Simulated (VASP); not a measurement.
# ScAl2 (Fd-3m) in VASP: notebook

The runs below take ScAl2 through single point, with PBEsol.

Program: VASP 6.6.1. These are calculated values, not measurements. Logs are shortened: lines on timing, memory, paths and dates and some standing lists are left out, and cuts for length are marked.

### 1 The cell of the first run

The structure is cubic, space group Fd-3m (No. 227). The conventional cell has a = 7.555 Å, b = 7.555 Å, c = 7.555 Å, α = 90.00°, β = 90.00°, γ = 90.00°. Sc (site symmetry -43m) has 12 Al at 3.13 Å and 4 Sc at 3.27 Å within 4.1 Å. Within 3.5 Å of Al (site symmetry -3m) lie 6 Al at 2.67 Å and 6 Sc at 3.13 Å.

### 2 Single point, PBEsol

Input file INCAR:

```
PREC = Accurate
ENCUT = 520
EDIFF = 1E-7
ISMEAR = -5
SIGMA = 0.1
LREAL = F
LASPH = T
NELM = 80
ALGO = Normal
ISIF = 2
LWAVE = F
LCHARG = F
GGA = PS
NBANDS = 26
```

Input file KPOINTS:

```
regular mesh
0
Gamma
  8 8 8
```

Input file POSCAR:

```
ScAl2
1.0
    0.0000000000      3.7776526849      3.7776526849
    3.7776526849      0.0000000000      3.7776526849
    3.7776526849      3.7776526849      0.0000000000
Sc Al
2 4
Direct
    0.5000000000      0.5000000000      0.5000000000
    0.7500000000      0.7500000000      0.7500000000
    0.1250000000      0.1250000000      0.1250000000
    0.6250000000      0.1250000000      0.1250000000
    0.1250000000      0.6250000000      0.1250000000
    0.1250000000      0.1250000000      0.6250000000
```

Potentials or basis: VASP PAW PBE potentials, release 64 (Sc_sv, Al).

Launch:

```
$ cat potpaw_PBE.64/Sc_sv/POTCAR potpaw_PBE.64/Al/POTCAR > POTCAR
$ mpirun -np 1 vasp_std > vasp.out
```

OUTCAR:

```text
PREC = Accurate
   ENCUT = 520
   EDIFF = 1E-7
   ISMEAR = -5
   LREAL = F
   LASPH = T
   NELM = 80
   ISIF = 2
   GGA = PS

 ion  position               nearest neighbor table
   1  0.500  0.500  0.500-   5 3.13   4 3.13   3 3.13   3 3.13   3 3.13   6 3.13   6 3.13   4 3.13
                             5 3.13   4 3.13   5 3.13   6 3.13   2 3.27   2 3.27   2 3.27   2 3.27
   2  0.750  0.750  0.750-   3 3.13   4 3.13   5 3.13   4 3.13   4 3.13   5 3.13   3 3.13   5 3.13
                             6 3.13   3 3.13   6 3.13   6 3.13   1 3.27   1 3.27   1 3.27   1 3.27
   3  0.125  0.125  0.125-   4 2.67   5 2.67   6 2.67   6 2.67   5 2.67   4 2.67   1 3.13   2 3.13
                             1 3.13   2 3.13   1 3.13   2 3.13
   4  0.625  0.125  0.125-   3 2.67   6 2.67   5 2.67   3 2.67   5 2.67   6 2.67   2 3.13   1 3.13
                             2 3.13   1 3.13   1 3.13   2 3.13
   5  0.125  0.625  0.125-   3 2.67   6 2.67   3 2.67   4 2.67   6 2.67   4 2.67   1 3.13   2 3.13
                             2 3.13   1 3.13   1 3.13   2 3.13
   6  0.125  0.125  0.625-   3 2.67   3 2.67   4 2.67   5 2.67   5 2.67   4 2.67   1 3.13   2 3.13
                             1 3.13   2 3.13   1 3.13   2 3.13

  LATTYP: Found a face centered cubic cell.
 ALAT       =     7.5553053698

  Lattice vectors:

 A1 = (   0.0000000000,   3.7776526849,   3.7776526849)
 A2 = (   3.7776526849,   0.0000000000,   3.7776526849)
 A3 = (   3.7776526849,   3.7776526849,   0.0000000000)

Analysis of symmetry for initial positions (statically):
=====================================================================
 Subroutine PRICEL returns:
 Original cell was already a primitive cell.

 Routine SETGRP: Setting up the symmetry group for a
 face centered cubic supercell.

 Subroutine GETGRP returns: Found 48 space group operations
 (whereof 24 operations were pure point group operations)
 out of a pool of 48 trial point group operations.

The static configuration has the point symmetry T_d .
 The point group associated with its full space group is O_h .

Analysis of symmetry for dynamics (positions and initial velocities):
=====================================================================
 Subroutine PRICEL returns:
 Original cell was already a primitive cell.

 Routine SETGRP: Setting up the symmetry group for a
 face centered cubic supercell.

 Subroutine GETGRP returns: Found 48 space group operations
 (whereof 24 operations were pure point group operations)
 out of a pool of 48 trial point group operations.

The dynamic configuration has the point symmetry T_d .
 The point group associated with its full space group is O_h .

[... 114 lines left out ...]
   ISIF   =      2    stress and relaxation
   ISYM   =      2    0-nonsym 1-usesym 2-fastsym
   POTIM  = 0.5000    time-step for ionic-motion
   TEBEG  =    0.0;   TEEND  =   0.0 temperature during run
   PSTRESS=    0.0 pullay stress
   NELECT =      34.0000    total number of electrons
   NUPDOWN=      -1.0000    fix difference up-down
   EMIN   =  10.00;   EMAX   =-10.00  energy-range for DOS
   EFERMI =   0.00;   METHOD = LEGACY
   ISMEAR =    -5;   SIGMA  =   0.10  broadening in eV -4-tet -1-fermi 0-gaus
   EFERMI_NEDOS =   21; number of points for ismear=-14 and -15
   IALGO  =     38    algorithm
   IMIX   =      4    mixing-type and parameters
     AMIX     =   0.40;   BMIX     =  1.00
     AMIX_MAG =   1.60;   BMIX_MAG =  1.00
  volume/ion in A,a.u.               =      17.97       121.27
  Fermi-wavevector in a.u.,A,eV,Ry     =   1.114301  2.105723 16.893895  1.241666
  Thomas-Fermi vector in A             =   2.250894
   LORBIT       =      0    0 simple, 1 ext, 2 COOP (PROOUT), +10 PAW based schemes
   GGA     = PS    functional components
   LHFCALC =     F    Hartree Fock is set to
   AEXX    =    0.0000 exact exchange contribution
   IVDW    =     0    specifies the selected vdW correction
   LEPSILON=     F    determine dielectric tensor
   LRPA    =     F    only Hartree local field effects (RPA)
 non-spin polarized calculation
 Fermi weights with tetrahedron method with Bloechl corrections
  energy-cutoff  :      520.00
  volume of cell :      107.82
 maximum number of plane-waves:      2936
   NGX = 19   NGY = 19   NGZ = 19

 number of electron      33.9999997 magnetization

 Free energy of the ion-electron system (eV)
  ---------------------------------------------------
  ext. energy  EPLUGINS =         0.00000000
  ---------------------------------------------------
  free energy    TOTEN  =       -32.50717846 eV

  energy without entropy =      -32.50717846  energy(sigma->0) =      -32.50717846

 E-fermi :   6.4157     XC(G=0): -10.4054

 val. band max:        6.7000970914   @ k =   0.5000   0.5000   0.0000
 cond. band min:       6.4439026729   @ k =   0.3750   0.1250   0.0000
 fundamental gap:     -0.2561944186
 Fermi energy:         6.4156704374

 k-point     1 :       0.0000    0.0000    0.0000
  band No.  band energies     occupation
      1     -42.6878      2.00000
      2     -42.6476      2.00000
      3     -21.4626      2.00000
      4     -21.4626      2.00000
      5     -21.4626      2.00000
      6     -21.3534      2.00000
[... 685 lines left out ...]
     25       9.5529      0.00000
     26       9.9366      0.00000

 [... further k-points ...]

------------------------ aborting loop because EDIFF is reached ----------------------------------------

  FORCE on cell =-STRESS in cart. coord.  units (eV):
  Direction    XX          YY          ZZ          XY          YZ          ZX
  --------------------------------------------------------------------------------------
  -------------------------------------------------------------------------------------
  Total       -0.6310002     -0.6310002     -0.6310002      0.0000000     -0.0000000      0.0000000
  in kB       -9.3765706     -9.3765706     -9.3765706      0.0000000     -0.0000000      0.0000000
  external PRESSURE =      -9.3765706 kB  Pullay stress =       0.0000000 kB

 VOLUME and BASIS-vectors are now :
 -----------------------------------------------------------------------------
  energy-cutoff  :      520.00
  volume of cell :      107.82
      direct lattice vectors                 reciprocal lattice vectors
     0.000000000  3.777652685  3.777652685    -0.132357324  0.132357324  0.132357324
     3.777652685  0.000000000  3.777652685     0.132357324 -0.132357324  0.132357324
     3.777652685  3.777652685  0.000000000     0.132357324  0.132357324 -0.132357324

 POSITION                                       TOTAL-FORCE (eV/Angst)
 -----------------------------------------------------------------------------------
      3.77765      3.77765      3.77765         0.000000     -0.000000      0.000000
      5.66648      5.66648      5.66648        -0.000000     -0.000000     -0.000000
      0.94441      0.94441      0.94441        -0.000000      0.000000      0.000000
      0.94441      2.83324      2.83324        -0.000000      0.000000      0.000000
      2.83324      0.94441      2.83324        -0.000000      0.000000      0.000000
      2.83324      2.83324      0.94441        -0.000000      0.000000      0.000000
 -----------------------------------------------------------------------------------
    total drift:                               -0.000000     -0.000000      0.000000

  FREE ENERGIE OF THE ION-ELECTRON SYSTEM (eV)
  ---------------------------------------------------
  free  energy   TOTEN  =       -32.5071784647 eV

  energy  without entropy=      -32.5071784647  energy(sigma->0) =      -32.50717846
```

Run time: 36 s. Hardware: 1 thread of Intel Xeon 6975P-C (Granite Rapids), shared host; peak memory 0.27 GiB.

What came out:

* Free energy: -32.5072 eV
* Pressure: -0.9 GPa
* Band gap on the k mesh: zero (bands 17 and 18 overlap by 2.36 eV)

Caveat: the PAW data sets were made with another functional, which shifts forces and pressure a little; tetrahedron occupations give inexact forces and stress in metals.

### 3 Single point, PBEsol

Input file INCAR:

```
SYSTEM = ScAl2
  PREC = Accurate
  ENCUT = 520
  EDIFF = 1E-7
  ISMEAR = 0
  SIGMA = 0.1
  LREAL = .False.
  LASPH = .True.
  NELM = 80
  ALGO = Fast
  ISIF = 2
  LWAVE = .False.
  LCHARG = .True.
  GGA = PS
  LELF = .True.
  LVHAR = .True.
  NBANDS = 26
```

Input file KPOINTS:

```
Automatic mesh
0
Gamma
  10 10 10
  0 0 0
```

POSCAR is that of step 2.

Potentials or basis: VASP PAW PBE potentials, release 64 (Sc_sv, Al).

Launch:

```
$ cat potpaw_PBE.64/Sc_sv/POTCAR potpaw_PBE.64/Al/POTCAR > POTCAR
$ mpirun -np 1 vasp_std > vasp.out
```

It took 1.9 min on 1 thread of Intel Xeon 6975P-C (Granite Rapids), shared host; peak memory 0.3 GiB.

It converged, with:

* Free energy: -32.5182 eV
* Pressure: -0.9 GPa
* Band gap on the k mesh: zero (bands 17 and 18 overlap by 2.36 eV)

Levels at points of the mesh, in eV from the Fermi level:
```
           k point  band 15  band 16  band 17  band 18  band 19  band 20
(0.00, 0.00, 0.00)    -2.42    -2.42    -1.70    -1.70     0.33     2.12
(0.50, 0.00, 0.00)    -1.86    -0.36    -0.14    -0.14     1.66     1.66
(0.50, 0.50, 0.00)     0.26     0.26     0.67     0.67     0.82     0.82
```

Caveat: the PAW data sets were made with another functional, which shifts forces and pressure a little.

### 4 Single point, PBEsol

Input file INCAR:

```
SYSTEM = ScAl2
ALGO = Fast
EDIFF = 1E-6
ENCUT = 520
GGA = PS
ISIF = 2
ISMEAR = 0
ISYM = 0
LASPH = .TRUE.
LCHARG = .FALSE.
LREAL = .FALSE.
LWAVE = .FALSE.
NBANDS = 26
NELM = 60
PREC = Accurate
SIGMA = 0.1
```

Input file KPOINTS:

```
Automatic mesh
0
Gamma
  4 4 4
  0.5 0.5 0.5
```

POSCAR is that of step 3.

Launch:

```
$ cat potpaw_PBE.64/Sc_sv/POTCAR potpaw_PBE.64/Al/POTCAR > POTCAR
$ mpirun -np 1 vasp_std > vasp.out
```

It took 5 min on 1 thread of Intel Xeon 6975P-C (Granite Rapids), shared host; peak memory 0.45 GiB.

It converged, with:

```yaml
Free_energy: -32.5025 eV
Pressure: -0.9 GPa
Band_gap_on_the_k_mesh: zero (bands 17 and 18 overlap by 1.65 eV)
```

Levels at points of the mesh, in eV from the Fermi level:
```tsv
k point	band 14	band 15	band 16	band 17	band 18	band 19	band 20	band 21
(0.12, 0.12, 0.12)	-2.18	-2.18	-1.47	-1.40	-1.40	0.78	1.82	2.14
```

Caveat: the k points lie up to 0.36 Å⁻¹ apart, too coarse for converged energies and pressures of a metal; the PAW data sets were made with another functional, which shifts forces and pressure a little.

### 5 The runs side by side

| k mesh | smearing | gap on the mesh (eV) | pressure (GPa) |
| --- | --- | --- | --- |
| 8 × 8 × 8 | tetrahedron | none | -0.9 |
| 10 × 10 × 10 | gaussian 0.1 eV | none | -0.9 |
| 4 × 4 × 4, shifted | gaussian 0.1 eV | none | -0.9 |

Alike in all rows: task single point; level PBEsol; potentials or basis VASP PAW PBE potentials, release 64 (Sc_sv, Al); no spin polarisation; cell as given; cutoff (eV) 520.

Caveats: some runs use coarse meshes; the PAW data sets were made with another functional, which shifts forces and pressure a little; tetrahedron occupations give inexact forces and stress in metals (at least some runs).

Absolute energies hang on the potentials; compare differences alone.

The gap in the log of VASP goes by the Fermi energy; the results here count the filled bands.